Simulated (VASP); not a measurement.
A run of VASP 6.6.1 is set up as follows.

File INCAR:

```
SYSTEM = Si29C3
PREC = Accurate ; ENCUT = 520
EDIFF = 1E-6 ; ISMEAR = -1
SIGMA = 0.05 ; LREAL = Auto
LASPH = .True. ; NELM = 80
ALGO = Normal ; ISIF = 2
LWAVE = .False. ; LCHARG = .True.
GGA = PS ; LELF = .True.
LVHAR = .True. ; NELECT = 255.0
ISYM = 0 ; NBANDS = 166
```

Contents of KPOINTS:

```
Automatic mesh
0
Gamma
  1 1 1
  0.25 0.25 0.25
```

File POSCAR:

```
Si29C3
1.0
   10.4897820000      0.0000000000      0.0000000000
    0.0000000000     10.4897820000      0.0000000000
    0.0000000000      0.0000000000     10.4897820000
Si C
58 6
Direct
    0.0062230000      0.0057920000      0.0009730000
    0.0012260000      0.9989560000      0.4923510000
    0.0001960000      0.4970410000      0.4920730000
    0.4963910000      0.9985740000      0.0007340000
    0.5020300000      0.9952900000      0.4958860000
    0.5013420000      0.4994950000      0.9949340000
    0.5078760000      0.5016880000      0.5005550000
    0.1291970000      0.1201170000      0.1245600000
    0.1225000000      0.1272000000      0.6281380000
    0.1304290000      0.6317740000      0.1255160000
    0.1245780000      0.6226030000      0.6262070000
    0.6253600000      0.1268980000      0.6259140000
    0.6207860000      0.6239790000      0.1263510000
    0.6265570000      0.6310250000      0.6218550000
    0.2490570000      0.2531810000      0.0006790000
    0.2455890000      0.7492060000      0.0004130000
    0.2472190000      0.7498050000      0.5022720000
    0.7458180000      0.2432250000      0.9997060000
    0.7547710000      0.2479740000      0.4988690000
    0.7456510000      0.7455910000      0.0049490000
    0.7489880000      0.7557720000      0.4969590000
    0.3763510000      0.3774690000      0.1248870000
    0.3719770000      0.3804690000      0.6246520000
    0.3707240000      0.8737590000      0.1223920000
    0.3765000000      0.8771900000      0.6281290000
    0.8779780000      0.3785330000      0.1236330000
    0.8710670000      0.3779400000      0.6165050000
    0.8729680000      0.8735270000      0.1181780000
    0.8798700000      0.8740790000      0.6269210000
    0.2476550000      0.0020130000      0.2493840000
    0.2533340000      0.9993570000      0.7435630000
    0.2487880000      0.5000890000      0.2518230000
    0.2519770000      0.4999270000      0.7525600000
    0.7517560000      0.9971160000      0.2560790000
    0.7475600000      0.9983600000      0.7475890000
    0.7576870000      0.5017280000      0.2519320000
    0.7539900000      0.5023640000      0.7487650000
    0.3808420000      0.1291570000      0.8818340000
    0.3728940000      0.6201800000      0.3711960000
    0.3688110000      0.6239410000      0.8800300000
    0.8817200000      0.1202130000      0.3784850000
    0.8728100000      0.1274000000      0.8774220000
    0.8775440000      0.6255950000      0.3709610000
    0.8751880000      0.6220690000      0.8783330000
    0.0010570000      0.2455300000      0.2445310000
    0.9988570000      0.7482010000      0.2392370000
    0.9986290000      0.7553310000      0.7445230000
    0.5011040000      0.2462690000      0.2521690000
    0.5122910000      0.2526940000      0.7457660000
    0.4990170000      0.7496550000      0.2489720000
    0.5000200000      0.7498700000      0.7410310000
    0.1231970000      0.3742680000      0.8686560000
    0.1268860000      0.8724310000      0.3779880000
    0.1246440000      0.8780700000      0.8766130000
    0.6207830000      0.3774540000      0.3741770000
    0.6259700000      0.3745610000      0.8761270000
    0.6181960000      0.8803360000      0.3736490000
    0.6281040000      0.8795120000      0.8749250000
    0.9961580000      0.5035350000      0.0014190000
    0.6216880000      0.1304690000      0.1252500000
    0.2431640000      0.2511060000      0.5029380000
    0.3887830000      0.1245170000      0.3665940000
    0.0035190000      0.2503170000      0.7536440000
    0.1253290000      0.3772600000      0.3786420000
```

Potentials or basis: VASP PAW PBE potentials, release 64 (Si, C).

The run is started by

```bash
$ cat potpaw_PBE.64/Si/POTCAR potpaw_PBE.64/C/POTCAR > POTCAR
$ mpirun -np 1 vasp_std > vasp.out
```

Predict the largest force.

4.330 eV/Å.

Forces on the atoms (eV/Å):
```
Si  -1.363 -0.669 -0.509
Si   0.767 -0.402  1.984
Si   2.522 -1.652 -1.032
Si   2.319  1.552  1.818
Si  -2.593  3.453 -0.317
Si  -0.273  0.126  0.604
Si  -1.474  0.145  0.075
Si   0.179  1.480  0.143
Si  -0.328  3.290 -0.504
Si  -2.260 -3.291 -1.210
Si  -0.354 -0.172 -0.221
Si   0.428 -0.866 -1.308
Si   0.406 -0.638  0.395
Si   0.762 -0.606  0.213
Si  -0.177  0.021 -0.170
Si   0.515  0.745 -0.803
Si   1.011 -0.508  0.039
Si  -1.672 -0.509  2.748
Si  -0.886 -0.231 -0.588
Si   0.126  0.157 -1.131
Si   0.600 -0.090 -0.250
Si   0.002 -0.379  0.358
Si  -0.645 -2.503 -1.923
Si   0.271  0.162  0.701
Si  -0.180 -0.300 -1.539
Si   1.474  1.146 -2.148
Si   2.188 -1.386  2.294
Si   0.053  0.965  0.365
Si  -1.192  1.157 -1.246
Si   2.694  0.856  2.360
Si  -0.173  1.081  1.689
Si  -2.080 -2.429  1.279
Si  -0.706  0.157 -0.274
Si  -1.191  1.827 -2.502
Si   1.069  0.505  0.001
Si  -1.433 -0.493 -0.618
Si  -0.500 -0.235  0.004
Si  -0.438  0.342 -1.590
Si   0.508  0.895  1.190
Si   1.163  0.676 -0.826
Si  -1.068  1.330 -1.229
Si   2.199  0.867 -2.369
Si   0.098  0.953  0.574
Si   2.224 -0.875  1.691
Si   1.540  1.885  1.975
Si   0.003  0.840  1.207
Si   0.750 -1.545  1.755
Si  -0.344 -3.197 -0.612
Si  -2.366  0.248  0.468
Si  -0.593  0.077  0.022
Si  -0.166 -0.054  2.167
Si  -3.689 -0.474  0.563
Si  -0.189 -0.111 -1.232
Si   0.121 -0.045 -0.894
Si   1.483 -0.742 -0.223
Si   0.843  0.338 -0.298
Si   0.969 -1.306 -0.827
Si  -0.728 -1.070  0.267
C    0.139 -0.290 -0.433
C    0.099 -0.362  0.229
C   -0.021  0.885  0.064
C   -0.460 -0.549  0.010
C   -0.041  0.121 -0.216
C    0.059 -0.304 -0.212
```

Caveat: the cell carries a net charge on a neutralising background, which shifts energy and pressure; the PAW data sets were made with another functional, which shifts forces and pressure a little; an odd number of electrons without spin polarisation forces a metal; a magnetic or distorted state may lie lower.

Cost: a run of the PBEsol single point behind this (64 atoms in its input) took 17 min of wall time on one MPI rank of Intel Xeon Platinum 8559C (Emerald Rapids). The host was shared with other jobs, which can slow a run.
